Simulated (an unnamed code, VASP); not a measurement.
**Two plane-wave programs on BN**

Contents of INCAR:

```
PREC     = Accurate       # precision mode
ENCUT    = 520            # plane-wave cutoff, eV
EDIFF    = 1E-6           # SCF threshold, eV
ISMEAR   = 1              # smearing method
SIGMA    = 0.05           # smearing width, eV
LREAL    = False          # projectors in reciprocal space
LASPH    = True           # aspherical terms in the spheres
NELM     = 100            # most SCF steps
ALGO     = Normal         # electronic algorithm
ISIF     = 2              # what is computed and relaxed
LWAVE    = False          # write WAVECAR
LCHARG   = False          # write CHGCAR
GGA      = PE             # functional
IVDW     = 12             # dispersion correction
NBANDS   = 16             # bands
```

Contents of KPOINTS:

```
Automatic mesh
0
Gamma
  12 12 4
```

POSCAR

```
BN
1.0
    2.5061127838      0.0000000000      0.0000000000
   -1.2530563919      2.1703573356      0.0000000000
    0.0000000000      0.0000000000      6.5923998870
B N
2 2
Direct
   -0.1777838445     -0.0098140521      0.5000000000
    0.5047780328      0.6632029384      0.0000000000
    0.1736784776      0.0026729601      0.0000000000
    0.4978804684      0.3409075929      0.5000000000
```

Input for the unnamed code:

```yaml
crystal:
  lattice:
    - [2.5061127838, 0.0, 0.0]
    - [-1.2530563919, 2.1703573356, 0.0]
    - [0.0, 0.0, 6.592399887]
  atoms:
    - { symbol: B, position: [-0.1777838445, -0.0098140521, 0.5] }
    - { symbol: B, position: [0.5047780328, 0.6632029384, 0.0] }
    - { symbol: "N", position: [0.1736784776, 0.0026729601, 0.0] }
    - { symbol: "N", position: [0.4978804684, 0.3409075929, 0.5] }
basis:
  ecutwfc: 520.0
kpoints:
  mp_grid: { grid: [12, 12, 4] }
hamiltonian:
  xc: pbe
  dispersion: d3bj
scf:
  occupations: { method: methfessel_paxton, width: 0.05 }
output:
  forces: true
  stress: true
  eigenvalues: true
```

Change from the starting cell: mode 4 frozen in at -0.434 Å and mode 10 at -0.021 Å (largest displacements).

Alike in both runs: task single point; functional PBE; dispersion D3(BJ); k mesh 12 × 12 × 4; occupations methfessel-paxton of order 1, width 0.05 eV; no spin polarisation.

```csv
,VASP,unnamed code
version,VASP 6.6.1,unnamed code
potentials or method,"VASP PAW PBE potentials, release 64 (B, N)","scalar-relativistic, plane waves, PAW"
plane-wave cutoff (eV),520,520
valence electrons in the cell,16,16
```

The unnamed code gave:

- gap on the k mesh at the Fermi level (eV): 3.52
- least direct gap on the mesh (eV): 3.80
- pressure (GPa): 0.5
- traceless stress, the component that is largest in VASP (GPa): -3.43
- rms of the force components (eV/Å): 0.694

Which values does VASP return?

gap on the k mesh at the Fermi level (eV): 3.51; least direct gap on the mesh (eV): 3.80; pressure (GPa): 0.6; traceless stress, the component that is largest in VASP (GPa): -3.34; rms of the force components (eV/Å): 0.692.

Atom by atom the forces differ by 0.002 eV/Å (rms over components).

Cost of the runs:

- unnamed code: 11 s of wall time on 1 thread of an Arm Neoverse V1, started by `dft run input.yaml --threads 1 --pin off --max-ram 2048MiB --backend cpu --events-out ev --progress --plain --runs-dir out`.

Each time is that of a single run on a host shared with other jobs, which can slow it. A time includes anything else that the run computed. The unnamed code was a development build.
